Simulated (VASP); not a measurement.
Li3CaP:

```
Li Ca P
1.0
     6.35935    0.00000    0.00000
    -3.17968    5.50736    0.00000
     0.00000    0.00000    6.19126
Li Ca P
6 2 2
Direct
  0.00000 0.50000 0.50000
  0.50000 0.50000 0.50000
  0.50000 0.00000 0.50000
  0.00000 0.50000 0.00000
  0.50000 0.50000 0.00000
  0.50000 0.00000 0.00000
  0.00000 0.00000 0.25000
  0.00000 0.00000 0.75000
  0.33333 0.66667 0.75000
  0.66667 0.33333 0.25000
```

The cell was generated, and may not be a known phase.

* Program: VASP 6.6.1
* Task: relaxation of cell and atoms
* Functional: PBE
* Potentials or basis: VASP PAW PBE potentials, release 64 (Li_sv, Ca_sv, P)
* Cutoff: 600 eV
* k mesh: 6 × 6 × 6
* Occupations: gaussian, width 0.1 eV
* Spin: no spin polarisation

At the start: pressure 2.0 GPa; volume 21.68 Å³/atom.

Where does the relaxation end?

Over 8 steps the energy falls by 145.8 meV/atom and the volume is 20.66 Å³/atom (-4.7 %); space group P6_3/mmc (No. 194, to 0.1 Å) before and after.

The path:
```tsv
step	energy change (eV)	largest force (eV/Å)	pressure (GPa)	volume (Å³)
1	0.0000	0.0000	1.95	216.84
2	-0.4824	0.0000	0.58	224.99
3	-0.9481	0.0000	-2.14	242.68
4	-1.2156	0.0000	-1.64	230.09
5	-1.4359	0.0000	-0.56	213.10
6	-0.9154	0.0000	4.43	179.56
7	-1.4559	0.0000	-0.14	208.34
8	-1.4575	0.0000	0.04	206.58
```

Final structure:
```
Li Ca P
1.0
     5.59370    0.00000    0.00000
    -2.79685    4.84429    0.00000
     0.00000    0.00000    7.62346
Li Ca P
6 2 2
Direct
  0.00000 0.50000 0.50000
  0.50000 0.50000 0.50000
  0.50000 0.00000 0.50000
  0.00000 0.50000 0.00000
  0.50000 0.50000 0.00000
  0.50000 0.00000 0.00000
  0.00000 0.00000 0.25000
  0.00000 0.00000 0.75000
  0.33333 0.66667 0.75000
  0.66667 0.33333 0.25000
```

Caveat: the cutoff is under 1.25 times the usual one of these potentials, so pressure, stress and relaxed cells hold a basis-set (Pulay) error; a cell axis changed by over 15 % at a fixed basis, so the end point is rough.

Timing: the PBE cell relaxation behind this (10 atoms in its input) needed 18 min of wall time on one MPI rank of Intel Xeon 6975P-C (Granite Rapids). Command: `mpirun -np 1 vasp_std > vasp.out`. The host was shared, so the time is rough.
